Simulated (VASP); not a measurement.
Here is a VASP 6.6.1 calculation.

Contents of INCAR:

```
PREC = Accurate ; ENCUT = 600
EDIFF = 1E-7 ; ISMEAR = 0
SIGMA = 0.15 ; LREAL = False
LASPH = True ; NELM = 80
ALGO = Normal ; ISIF = 3
LWAVE = False ; LCHARG = False
GGA = PE ; IBRION = 2
NSW = 36 ; EDIFFG = -0.08
```

The input KPOINTS:

```
regular mesh
0
Gamma
  5 5 5
```

Contents of POSCAR:

```
TaBiO
1.0
    0.0000000000      2.4353589000      7.1699584800
    1.6837387800      0.0000000000      7.1699584800
    1.6837387800      2.4353589000      0.0000000000
Ta Bi O
1 1 1
Direct
    0.3289448600      0.3289448600      0.6710551400
    0.6676142200      0.6676142200      0.3323857800
    0.0034379400      0.0034379400      0.9965620600
```

Potentials or basis: VASP PAW PBE potentials, release 64 (Ta_pv, Bi_d, O).

Run with:

```sh
$ cat potpaw_PBE.64/Ta_pv/POTCAR potpaw_PBE.64/Bi_d/POTCAR potpaw_PBE.64/O/POTCAR > POTCAR
$ mpirun -np 1 vasp_std > vasp.out
```

(1) What does it give for the band gap on the k mesh?

(2) Predict the space group after relaxing (to 0.1 Å).

(3) Predict the relaxed cell.

(4) What does it give for the relaxed volume?

## Answers

(1) zero (bands 16 and 17 overlap by 0.87 eV).

(2) Fmm2 (No. 42).

(3) a = 7.827 Å, b = 7.484 Å, c = 3.253 Å, α = 83.72°, β = 71.88°, γ = 24.40°.

(4) 22.36 Å³/atom.

Caveat: the k points lie up to 0.45 Å⁻¹ apart in the final cell, too coarse for converged energies and pressures of a metal; spin-orbit coupling is left out, which moves the levels of the heavy elements.

Time and hardware: the PBE cell relaxation behind this (3 atoms in its input) needed 28 min of wall time on one MPI rank of Intel Xeon 8259CL. The host was shared with other jobs.
